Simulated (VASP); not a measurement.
Runs of VASP 6.6.1 on FeO. The structure is that of space group Pm-3m (No. 221), or close to it. The cells are those of the table. 

```csv
level,potentials or basis,cell,k mesh,cutoff (eV),grid for exact exchange (PRECFOCK),share of exact exchange,gap on the mesh (eV),pressure (GPa),moment (μB)
PBE,"VASP PAW PBE potentials, release 64 (Fe_sv, O_h)","a = 2.612 Å, 2 atoms",10 × 10 × 10,1340,-,-,none,8.6,4.00
HF,"VASP PAW PBE potentials, release 64 (Fe, O)","a = 2.632 Å, 2 atoms",5 × 5 × 5,520,Normal,1,none,1.4,4.00
PBE,"VASP PAW PBE potentials, release 64 (Fe_sv, O_h)","a = 2.630 Å, 2 atoms",10 × 10 × 10,1340,-,-,none,4.1,4.00
PBE,"VASP PAW PBE potentials, release 64 (Fe_sv, O_h)","a = 2.664 Å, 2 atoms",10 × 10 × 10,1340,-,-,none,(a),4.00
```

Alike in all rows: task single point; spin collinear, ferromagnetic start; smearing fermi-dirac 0.05 eV.

Problem. Fill in the values left out.

Solution. (a) -3.6.

Caveats: some runs use coarse meshes; a cell with one magnetic atom can't hold antiferromagnetic order, which such compounds often take; semilocal functionals often make such compounds metallic where correlation or magnetic order opens a gap, which also shifts bond lengths (at least some runs); the cell stands under pressure (at least some runs); the PAW data sets were made with another functional, which shifts forces and pressure a little (at least some runs); the cell stands under tension (at least some runs).

A gap of «none» marks levels without a gap at the run's occupations.

The runs don't all hold the same shells in valence.

Wall times with 2 atoms in the input: PBE single point (3 runs), 42 s to 2.6 min each; HF single point, 32 min. They ran on one MPI rank of various AMD EPYC and Intel Xeon processors. Launch command: `mpirun -np 1 vasp_std > vasp.out`. Each time covers all that its run computed. The hosts were shared with other jobs, which can slow a run.
